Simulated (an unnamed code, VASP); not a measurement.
## Br in VASP and in the unnamed code

```
CELL_PARAMETERS angstrom
2.85395 1.64773 5.56511
-2.85395 1.64773 5.56511
0.00000 -3.29546 5.56511
ATOMIC_POSITIONS crystal
Br 0.15112 0.15112 0.15112
Br 0.84888 0.84888 0.84888
Br 0.50000 0.50000 0.50000
Br 0.00000 0.00000 0.00000
```

Alike in both runs: functional PBE; k mesh 3 × 3 × 3; occupations gaussian, width 0.1 eV; no spin polarisation.

The unnamed code relaxed the structure, and its values are those at the end. VASP's run is a single point on that final structure, the one shown.

|  | VASP | unnamed code |
| --- | --- | --- |
| version | VASP 6.6.1 | unnamed code |
| potentials or method | VASP PAW PBE potentials, release 64 (Br) | scalar-relativistic, plane waves, PAW |
| plane-wave cutoff (eV) | 520 | 420 |
| valence electrons in the cell | 28 | 28 |

|  | VASP | unnamed code | unnamed code less VASP |
| --- | --- | --- | --- |
| gap on the k mesh at the Fermi level (eV) | none | none | - |
| pressure (GPa) | 0.0 | 0.0 | 0.00 |

A gap of «none» marks a metal or a gap that the smearing closes.

The k mesh is coarse, so the values compare programs but aren't converged.

Cost of the runs:

- unnamed code: 22 s of wall time on 1 thread of an Arm Neoverse V2, started by `dft run input.yaml --threads 1 --pin off --max-ram 2560MiB --backend cpu --events-out ev --progress --plain --runs-dir out`.

Each time is that of a single run on a host shared with other jobs, which can slow it. The unnamed code's time covers its whole relaxation, of 16 steps. The unnamed code was a development build. These times show the scale of the cost.
